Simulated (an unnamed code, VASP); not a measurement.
## Two plane-wave programs on Cs

INCAR

```
PREC = Accurate
ENCUT = 520
EDIFF = 1E-6
ISMEAR = -1
SIGMA = 0.1
LREAL = F
LASPH = T
NELM = 60
ALGO = Normal
ISIF = 2
LWAVE = F
LCHARG = F
GGA = RP
NBANDS = 20
```

File KPOINTS:

```
Automatic mesh
0
Gamma
  5 5 7
```

POSCAR

```
Cs
1.0
    8.8766321383      0.0000000000      0.0000000000
   -4.4383160692      7.6873889318      0.0000000000
    0.0000000000      0.0000000000      5.3351760896
Cs
3
Direct
    0.0000000000      0.0000000000      0.0000000000
    0.3333333333      0.6666666667      0.5000000000
    0.6666666667      0.3333333333      0.5000000000
```

Input for the unnamed code:

```yaml
crystal:
  lattice:
    - [8.8766321383, 0.0, 0.0]
    - [-4.4383160692, 7.6873889318, 0.0]
    - [0.0, 0.0, 5.3351760896]
  atoms:
    - { symbol: Cs, position: [0.0, 0.0, 0.0] }
    - { symbol: Cs, position: [0.3333333333, 0.6666666667, 0.5] }
    - { symbol: Cs, position: [0.6666666667, 0.3333333333, 0.5] }
hamiltonian:
  xc: rpbe
  pseudopotentials:
    kind: paw
    paw:
      Cs: "pseudopotentials/Cs.paw"
basis:
  ecutwfc: 420
  fft_grid_basis: typed
kpoints:
  mp_grid: { grid: [5, 5, 7], shift: [0, 0, 0] }
magnetization:
  spin_polarized: false
scf:
  occupations: { method: fermi_dirac, width: 0.1 }
  lower_state_search: "off"
output:
  stress: true
```

Alike in both runs: task single point; functional RPBE; k mesh 5 × 5 × 7; occupations fermi-dirac, width 0.1 eV; no spin polarisation.

|  | VASP | unnamed code |
| --- | --- | --- |
| version | VASP 6.6.1 | unnamed code |
| potentials or method | VASP PAW PBE potentials, release 64 (Cs_sv) | plane waves (420 eV) with PAW, scalar-relativistic |
| plane-wave cutoff (eV) | 520 | 420 |
| valence electrons in the cell | 27 | 27 |

```tsv
	VASP	unnamed code	unnamed code less VASP
pressure (GPa)	0.2	0.2	+0.01
```

VASP's potentials were made for PBE, not for RPBE. The functional is the same, so the differences come from potentials, cutoffs and numerics.

Spin-orbit coupling is off throughout.

Run times:

|  | unnamed code | VASP |
| --- | --- | --- |
| wall time | 2.6 s | not given |
| run on | 2 threads | 1 core |
| processor | Intel Xeon 6975P-C (Granite Rapids) | Intel Xeon Platinum 8488C (Sapphire Rapids) |
| launch command | not recorded | `mpirun -np 1 vasp_std > vasp.out` |

Each time is that of a single run on a host shared with other jobs, which can slow it. A time includes anything else that the run computed. The unnamed code was a development build.
